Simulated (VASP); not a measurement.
Write the native input for VASP 6.6.1 that does the following.

| Item | Value |
| --- | --- |
| Task | single point |
| Functional | PBE |
| Potentials or basis | VASP PAW PBE potentials, release 64 (Zn, F) |
| Cutoff | 600 eV |
| k mesh | 6 × 6 × 10 |
| Occupations | gaussian, width 0.05 eV |
| Spin | no spin polarisation |
| Dipole correction | no |
| Further INCAR settings | ALGO = Normal; EDIFF = 1e-06; NBANDS = 35 |

The structure of ZnF2 lies in POSCAR:

```
ZnF2
1.0
    4.7602580458      0.0000000000      0.0000000000
    0.0000000000      4.7602580458      0.0000000000
    0.0000000000      0.0000000000      3.1642695192
Zn F
2 4
Direct
    0.0000000000      0.0000000000      0.0000000000
    0.5000000000      0.5000000000      0.5000000000
    0.3036275415      0.3036275415      0.0000000000
    0.1963724585      0.8036275415      0.5000000000
    0.6963724585      0.6963724585      0.0000000000
    0.8036275415      0.1963724585      0.5000000000
```

One way to write it, as run:

INCAR

```
SYSTEM = ZnF2
ALGO = Normal ; EDIFF = 1E-6
ENCUT = 600 ; GGA = PE
GGA_COMPAT = .FALSE. ; ISIF = 2
ISMEAR = 0 ; LASPH = .TRUE.
LCHARG = .FALSE. ; LREAL = .FALSE.
LWAVE = .FALSE. ; NBANDS = 35
NELM = 120 ; PREC = Accurate
SIGMA = 0.05
```

KPOINTS

```
k-points
0
G
  6 6 10
  0 0 0
```

Potentials or basis: VASP PAW PBE potentials, release 64 (Zn, F).

Run with:

```bash
$ cat potpaw_PBE.64/Zn/POTCAR potpaw_PBE.64/F/POTCAR > POTCAR
$ mpirun -np 1 vasp_std > vasp.out
```

It gave:

```
Pressure               : 2.5 GPa
Largest force          : 0.008 eV/Å
Band gap on the k mesh : 3.46 eV
```

It took 93 s on 1 thread of AMD EPYC 9R45 96-Core Processor (Zen 5), on a shared host, peak memory 0.25 GiB.
